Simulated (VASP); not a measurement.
Set up this calculation in VASP 6.6.1, as the native input.

* Task: single point
* Functional: r2SCAN
* Potentials or basis: VASP PAW PBE potentials, release 64 (Gd, O)
* Cutoff: 520 eV
* k mesh: 12 × 12 × 12
* Occupations: gaussian, width 0.05 eV
* Spin: collinear spin, ferromagnetic start
* Starting moments: [7.0, 0.0] μB
* Hubbard terms: Gd f U = 2.0 eV
* Dipole correction: no
* Further INCAR settings: ALGO = Normal; EDIFF = 1e-07; NBANDS = 23

The system is GdO.

```xyz
2
Lattice="0.0000 2.6799 2.6799 2.6799 0.0000 2.6799 2.6799 2.6799 0.0000" Properties=species:S:1:pos:R:3 pbc="T T T"
Gd    0.0000    0.0000    0.0000
O     1.3400    1.3400    1.3400
```

The input as run:

POSCAR

```
GdO
1.0
    0.0000000000      2.6799170671      2.6799170671
    2.6799170671      0.0000000000      2.6799170671
    2.6799170671      2.6799170671      0.0000000000
Gd O
1 1
Direct
    0.0000000000      0.0000000000      0.0000000000
    0.2500000000      0.2500000000      0.2500000000
```

INCAR.step1

```
PREC = Accurate
ENCUT = 520
ISMEAR = 0
SIGMA = 0.05
LREAL = False
LASPH = True
NELM = 150
ISPIN = 2
MAGMOM = 7 0
LMAXMIX = 6
LDAU = True
LDAUTYPE = 2
LDAUL = 3 -1
LDAUU = 2 0
LDAUJ = 0 0
NBANDS = 23
GGA = PE
ALGO = Normal
EDIFF = 1E-4
LWAVE = True
LCHARG = False
```

INCAR.step2

```
PREC = Accurate
ENCUT = 520
EDIFF = 1E-7
ISMEAR = 0
SIGMA = 0.05
LREAL = False
LASPH = True
NELM = 150
ALGO = Normal
ISIF = 2
LWAVE = False
LCHARG = True
ISPIN = 2
MAGMOM = 7 0
LORBIT = 11
LMAXMIX = 6
LDAU = True
LDAUTYPE = 2
LDAUL = 3 -1
LDAUU = 2 0
LDAUJ = 0 0
LDAUPRINT = 1
METAGGA = R2SCAN
LMIXTAU = True
LELF = True
LVHAR = True
NBANDS = 23
ISTART = 1
```

KPOINTS

```
Automatic mesh
0
Gamma
  12 12 12
```

Potentials or basis: VASP PAW PBE potentials, release 64 (Gd, O).

Launch:

```console
$ cat potpaw_PBE.64/Gd/POTCAR potpaw_PBE.64/O/POTCAR > POTCAR
$ cp INCAR.step1 INCAR
$ mpirun -np 1 vasp_std > vasp.out
$ cp INCAR.step2 INCAR
$ mpirun -np 1 vasp_std > vasp.out
```

Results of the run:

- Pressure: 0.3 GPa
- Band gap on the k mesh: zero (filled and empty bands overlap)
- Net moment: 7.96 μB per cell
- Site moments: Gd +7.01; O +0.02 μB
- Valence electrons inside the program's atomic spheres: Gd 15.19; O 5.05

Caveat: the PAW data sets were made with another functional, which shifts forces and pressure a little; spin-orbit coupling is left out, which moves the levels of the heavy elements; a cell with one magnetic atom can't hold antiferromagnetic order, which such compounds often take.

It took 8.4 min on 1 thread of Intel(R) Xeon(R) Platinum 8375C CPU @ 2.90GHz (Ice Lake) (shared host), peak memory 0.27 GiB.
